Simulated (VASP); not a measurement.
Input of a VASP 6.6.1 run:

The input INCAR:

```
PREC = Accurate
ENCUT = 600
EDIFF = 1E-7
ISMEAR = 0
SIGMA = 0.02
LREAL = F
LASPH = T
NELM = 60
ALGO = Normal
ISIF = 3
LWAVE = F
LCHARG = F
GGA = PE
IVDW = 12
IBRION = 2
NSW = 100
EDIFFG = -0.01
```

File KPOINTS:

```
regular mesh
0
Gamma
  10 10 6
```

Contents of POSCAR:

```
SiO2
1.0
    2.6862119674      0.0000000000      0.0000000000
    1.3424022828      2.3277976988      0.0000000000
    1.2977188161      0.6696540580      4.5813104520
Si O
1 2
Direct
    0.0000000000      0.0000000000      0.0000000000
    0.2655777955      0.2757480184      0.1997106714
    0.7344222045      0.7242519816      0.8002893286
```

Potentials or basis: VASP PAW PBE potentials, release 64 (Si, O).

Launch:

```bash
$ cat potpaw_PBE.64/Si/POTCAR potpaw_PBE.64/O/POTCAR > POTCAR
$ mpirun -np 1 vasp_std > vasp.out
```

Predict the space group after relaxing (to 0.1 Å).

R-3m (No. 166).

Predict the relaxed volume.

9.43 Å³/atom.

Estimate the band gap on the k mesh.

6.08 eV (least direct gap 6.31 eV).

Stress tensor (GPa, compression positive):
```
 0.15  0.04  0.06
 0.04 -0.02  0.14
 0.06  0.14  0.02
```

A k mesh can miss the band edges.

Cost: the PBE+D3(BJ) cell relaxation behind this (3 atoms in its input) took 22 min (wall time) on one MPI rank of Intel Xeon 8259CL. The host was shared with other jobs, which can slow a run.
